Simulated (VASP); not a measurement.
Input of a VASP 6.6.1 run:

INCAR

```
PREC = Accurate
ENCUT = 520
EDIFF = 1E-6
ISMEAR = 0
SIGMA = 0.1
LREAL = F
LASPH = T
NELM = 80
ALGO = Normal
ISIF = 2
LWAVE = F
LCHARG = F
GGA = PE
NBANDS = 24
```

Contents of KPOINTS:

```
Automatic mesh
0
Gamma
  4 4 4
```

POSCAR

```
Na3Ti
1.0
    4.2159504304      0.0000000000      0.0000000000
    0.0000000000      4.2159504304      0.0000000000
    0.0000000000      0.0000000000      4.2159504304
Na Ti
3 1
Direct
    0.0000000000      0.5000000000      0.5000000000
    0.5000000000      0.0000000000      0.5000000000
    0.5000000000      0.5000000000      0.0000000000
    0.0000000000      0.0000000000      0.0000000000
```

Potentials or basis: VASP PAW PBE potentials, release 64 (Na_pv, Ti_sv).

Run with:

```bash
$ cat potpaw_PBE.64/Na_pv/POTCAR potpaw_PBE.64/Ti_sv/POTCAR > POTCAR
$ mpirun -np 1 vasp_std > vasp.out
```

(1) What does it give for the pressure?

(2) Predict the band gap on the k mesh.

Results:

(1) 15.4 GPa.

(2) zero (an odd number of electrons rules out a gap without spin polarisation).

Caveat: the k points lie up to 0.37 Å⁻¹ apart, too coarse for converged energies and pressures of a metal.

The PBE single point behind this (4 atoms in its input) took 17 s of wall time on one MPI rank of Intel Xeon 8259CL. The host was shared, so the time is rough.
